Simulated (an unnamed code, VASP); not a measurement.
Hg4S3O: VASP beside the unnamed code

File POSCAR:

```
Hg4S3O
1.0
    5.6876082338      0.0000000000      0.0000000000
    0.0000000000      5.6876082338      0.0000000000
    0.0000000000      0.0000000000      5.6876082338
O Hg S
1 4 3
Direct
    0.0000000000      0.0000000000      0.0000000000
    0.7688820100      0.7688820100      0.7688820100
    0.2311179900      0.2311179900      0.7688820100
    0.2311179900      0.7688820100      0.2311179900
    0.7688820100      0.2311179900      0.2311179900
    0.5000000000      0.5000000000      0.0000000000
    0.5000000000      0.0000000000      0.5000000000
    0.0000000000      0.5000000000      0.5000000000
```

File INCAR.step1:

```
SYSTEM = Hg4S3O
PREC = Accurate
ENCUT = 520
ISMEAR = -1
SIGMA = 0.02
LREAL = .FALSE.
LASPH = .TRUE.
NELM = 100
NBANDS = 46
GGA = PE
ALGO = Normal
EDIFF = 1E-4
LWAVE = .TRUE.
LCHARG = .FALSE.
```

INCAR.step2

```
SYSTEM = Hg4S3O
PREC = Accurate
ENCUT = 520
EDIFF = 1E-7
ISMEAR = -1
SIGMA = 0.02
LREAL = .FALSE.
LASPH = .TRUE.
NELM = 100
ALGO = Normal
ISIF = 2
LWAVE = .FALSE.
LCHARG = .FALSE.
METAGGA = R2SCAN
LMIXTAU = .TRUE.
NBANDS = 46
ISTART = 1
```

Contents of KPOINTS:

```
Automatic mesh
0
G
  4 4 4
  0 0 0
```

Input for the unnamed code:

```yaml
crystal:
  lattice:
    - [5.6876082338, 0.0, 0.0]
    - [0.0, 5.6876082338, 0.0]
    - [0.0, 0.0, 5.6876082338]
  atoms:
    - { symbol: O, position: [0.0, 0.0, 0.0] }
    - { symbol: Hg, position: [0.76888201, 0.76888201, 0.76888201] }
    - { symbol: S, position: [0.5, 0.5, 0.0] }
    - { symbol: Hg, position: [0.23111799, 0.23111799, 0.76888201] }
    - { symbol: S, position: [0.5, 0.0, 0.5] }
    - { symbol: Hg, position: [0.23111799, 0.76888201, 0.23111799] }
    - { symbol: S, position: [0.0, 0.5, 0.5] }
    - { symbol: Hg, position: [0.76888201, 0.23111799, 0.23111799] }
kpoints:
  mp_grid: { grid: [4, 4, 4] }
hamiltonian:
  xc: r2scan
scf:
  occupations: { method: fermi_dirac, width: 0.02 }
  n_extra_bands: 6
output:
  forces: true
  stress: true
  eigenvalues: true
```

Alike in both runs: task single point; functional r2SCAN; k mesh 4 × 4 × 4; occupations fermi-dirac, width 0.02 eV; no spin polarisation.

|  | VASP | unnamed code |
| --- | --- | --- |
| version | VASP 6.6.1 | unnamed code |
| potentials or method | VASP PAW PBE potentials, release 64 (O, Hg, S) | plane waves, PAW |
| plane-wave cutoff (eV) | 520 | 500 |
| valence electrons in the cell | 72 | 104 |

```csv
,VASP,unnamed code,unnamed code less VASP
pressure (GPa),2.6,2.2,-0.49
rms of the force components (eV/Å),0.024,0.003,-0.0210
```

VASP's potentials were made for PBE, not for r2SCAN. VASP's potentials hold 72 valence electrons a cell and the unnamed code's 104, so a difference there can come from the potentials and not from the codes.

Neither program's run includes spin-orbit coupling.

Time and hardware:

|  | VASP | unnamed code |
| --- | --- | --- |
| wall time | not given | 9.7 s |
| run on | 1 core | 2 threads |
| processor | AMD EPYC 9R45 (Zen 5) | Arm Neoverse V2 |
| launch command | `mpirun -np 1 vasp_std > vasp.out` | `dft run input.yaml --threads 2 --pin off --max-ram 3686MiB --backend cpu --events-out ev --progress --plain --runs-dir out` |

Each run was timed once on a host shared with other jobs, which can slow it. A time includes anything else that the run computed. The unnamed code was a development build.
